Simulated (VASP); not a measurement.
A run of VASP 6.6.1 is set up as follows.

POSCAR

```
AlN
1.0
    3.1100000000      0.0000000000      0.0000000000
   -1.5550000000      2.6933390058      0.0000000000
    0.0000000000      0.0000000000     28.0000000000
Al N
1 1
Direct
    0.3333333333      0.6666666667      0.5000000000
    0.6666666667      0.3333333333      0.5000000000
```

File INCAR.step1:

```
PREC = Accurate ; ENCUT = 580
ISMEAR = 0 ; SIGMA = 0.02
LREAL = False ; LASPH = True
NELM = 120 ; LDIPOL = True
IDIPOL = 3 ; DIPOL = 0.5 0.5 0.500
NBANDS = 11 ; GGA = PE
ALGO = Normal ; EDIFF = 1E-5
LWAVE = True ; LCHARG = False
GGA_COMPAT = False ; NELMDL = -8
```

File INCAR.step2:

```
PREC = Accurate ; ENCUT = 580
EDIFF = 1E-6 ; ISMEAR = 0
SIGMA = 0.02 ; LREAL = False
LASPH = True ; NELM = 120
ALGO = Normal ; ISIF = 2
LWAVE = False ; LCHARG = True
LDIPOL = True ; IDIPOL = 3
DIPOL = 0.5 0.5 0.500 ; METAGGA = R2SCAN
LMIXTAU = True ; LELF = True
LVHAR = True ; LVACPOTAV = True
NBANDS = 11 ; ISTART = 1
GGA_COMPAT = False
```

Contents of KPOINTS:

```
regular mesh
0
Gamma
  9 9 1
```

Potentials or basis: VASP PAW PBE potentials, release 64 (Al, N).

Command:

```sh
$ cat potpaw_PBE.64/Al/POTCAR potpaw_PBE.64/N/POTCAR > POTCAR
$ cp INCAR.step1 INCAR
$ mpirun -np 1 vasp_std > vasp.out
$ cp INCAR.step2 INCAR
$ mpirun -np 1 vasp_std > vasp.out
```

(1) Predict the band gap on the k mesh.

Answers

(1) 3.46 eV (least direct gap 4.16 eV).

Cost: the r2SCAN single point behind this (2 atoms in its input) took 5.7 min on one MPI rank of Intel Xeon (Emerald Rapids). The host was shared with other jobs, which can slow a run.
